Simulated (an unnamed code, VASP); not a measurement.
# Al2Cu: VASP beside the unnamed code

The input INCAR:

```
SYSTEM = Al2Cu
  ALGO = Fast
  EDIFF = 1E-7
  ENCUT = 520
  GGA = PS
  ISIF = 2
  ISMEAR = 0
  LASPH = .True.
  LCHARG = .True.
  LELF = .True.
  LREAL = .False.
  LVHAR = .True.
  LWAVE = .False.
  NBANDS = 16
  NELM = 60
  PREC = Accurate
  SIGMA = 0.15
```

The input KPOINTS:

```
k-points
0
Gamma
  16 16 16
  0 0 0
```

File POSCAR:

```
Al2Cu
1.0
   -2.0246315513      2.0246315513      3.0777396797
    2.0246315513     -2.0246315513      3.0777396797
    2.0246315513      2.0246315513     -3.0777396797
Al Cu
2 1
Direct
    0.7500000000      0.2500000000      0.5000000000
    0.2500000000      0.7500000000      0.5000000000
    0.5000000000      0.5000000000      0.0000000000
```

Input for the unnamed code:

```yaml
crystal:
  lattice:
    - [-2.0246315513, 2.0246315513, 3.0777396797]
    - [2.0246315513, -2.0246315513, 3.0777396797]
    - [2.0246315513, 2.0246315513, -3.0777396797]
  atoms:
    - { symbol: Al, position: [0.75, 0.25, 0.5] }
    - { symbol: Al, position: [0.25, 0.75, 0.5] }
    - { symbol: Cu, position: [0.5, 0.5, 0.0] }
basis:
  ecutwfc: 420
kpoints:
  mp_grid: { grid: [16, 16, 16] }
hamiltonian:
  xc: pbesol
scf:
  occupations: { method: gaussian, width: 0.15 }
output:
  forces: true
  stress: true
  eigenvalues: true
```

Change from the starting cell: strain +0.0750 x Voigt [0, 0, 1, 0, 0, 0], atoms carried along.

Alike in both runs: task single point; functional PBEsol; k mesh 16 × 16 × 16; occupations gaussian, width 0.15 eV; no spin polarisation.

|  | VASP | unnamed code |
| --- | --- | --- |
| version | VASP 6.6.1 | unnamed code |
| potentials or method | VASP PAW PBE potentials, release 64 (Al, Cu) | scalar-relativistic, plane waves, PAW |
| plane-wave cutoff (eV) | 520 | 420 |
| valence electrons in the cell | 17 | 25 |

|  | VASP | unnamed code | unnamed code less VASP |
| --- | --- | --- | --- |
| gap on the k mesh at the Fermi level (eV) | none | none | - |
| pressure (GPa) | -5.8 | -6.2 | -0.37 |
| traceless stress, the component that is largest in VASP (GPa) | -3.67 | -3.72 | -0.045 |

VASP's potentials were made for PBE, not for PBEsol. A gap of «none» marks a metal or a gap that the smearing closes. VASP's potentials hold 17 valence electrons a cell and the unnamed code's 25, so a difference there can come from the potentials and not from the codes.

How long it took:

- unnamed code: 4 s of wall time on 1 thread of an AMD EPYC 9R45 (Zen 5), started by `dft run input.yaml --threads 1 --pin off --max-ram 2560MiB --backend cpu --events-out ev --progress --plain --runs-dir out`.

Each time is that of a single run on a shared host, so it is rough. A run may also have computed things that aren't shown. The unnamed code was a development build. These times show the scale of the cost.
